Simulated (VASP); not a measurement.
# CoSi2: vibrations by perturbation theory with PBE

The system is CoSi2.

```
Co Si
1.0
     0.00000    2.67800    2.67800
     2.67800    0.00000    2.67800
     2.67800    2.67800    0.00000
Co Si
1 2
Direct
  0.00000 0.00000 0.00000
  0.25000 0.25000 0.25000
  0.75000 0.75000 0.75000
```

```json
{"Program": "VASP 6.6.1", "Task": "vibrations by perturbation theory", "Functional": "PBE", "Potentials or basis": "VASP PAW PBE potentials, release 64 (Co, Si)", "Cutoff": "520 eV", "k mesh": "12 × 12 × 12", "Occupations": "methfessel-paxton, width 0.2 eV", "Spin": "no spin polarisation", "Dipole correction": "no", "Further INCAR settings": "ALGO = Normal; EDIFF = 1e-08; IBRION = 8; NSW = 1"}
```

| Item | Value |
| --- | --- |
| Highest phonon frequency at Γ | 333 cm⁻¹ |

Phonon frequencies in cm⁻¹ (negative: imaginary):
```
              q point                    frequencies
(0.000, 0.000, 0.000)  0 0 0 328 328 328 333 333 333
```

It took 3.7 min on 1 thread of AMD EPYC 7R13 Processor (Zen 3), with other jobs on the host, peak memory 0.37 GiB.

Spin polarisation is off, so any magnetic state and its effect on volume and gap are missing.
